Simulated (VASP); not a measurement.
A run of VASP 6.6.1:

File POSCAR:

```
SnSe3
1.0
    0.0000000000      3.5356441043      3.5356441043
    3.5356441043      0.0000000000      3.5356441043
    3.5356441043      3.5356441043      0.0000000000
Sn Se
1 3
Direct
    0.0000000000      0.0000000000      0.0000000000
    0.5000000000      0.5000000000      0.5000000000
    0.2500000000      0.2500000000      0.2500000000
    0.7500000000      0.7500000000      0.7500000000
```

INCAR.step1

```
SYSTEM = SnSe3
PREC = Accurate
ENCUT = 550
ISMEAR = -1
SIGMA = 0.02
LREAL = .FALSE.
LASPH = .TRUE.
NELM = 120
NBANDS = 24
GGA = PE
ALGO = Normal
EDIFF = 1E-5
LWAVE = .TRUE.
LCHARG = .FALSE.
GGA_COMPAT = .FALSE.
```

Contents of INCAR.step2:

```
SYSTEM = SnSe3
PREC = Accurate
ENCUT = 550
EDIFF = 1E-6
ISMEAR = -1
SIGMA = 0.02
LREAL = .FALSE.
LASPH = .TRUE.
NELM = 120
ALGO = Normal
ISIF = 2
LWAVE = .FALSE.
LCHARG = .FALSE.
METAGGA = R2SCAN
LMIXTAU = .TRUE.
NBANDS = 24
ISTART = 1
GGA_COMPAT = .FALSE.
```

Contents of KPOINTS:

```
regular mesh
0
G
  6 6 6
  0 0 0
```

Potentials or basis: VASP PAW PBE potentials, release 64 (Sn_d, Se).

Command:

```bash
$ cat potpaw_PBE.64/Sn_d/POTCAR potpaw_PBE.64/Se/POTCAR > POTCAR
$ cp INCAR.step1 INCAR
$ mpirun -np 1 vasp_std > vasp.out
$ cp INCAR.step2 INCAR
$ mpirun -np 1 vasp_std > vasp.out
```

Hardware: 1 thread of Intel Xeon 8481C (shared host).

How long does it take, and how much memory?

Run time: 2.5 min on 1 thread of Intel Xeon 8481C, with other jobs on the host, peak memory 0.27 GiB. Counts: k points 16.
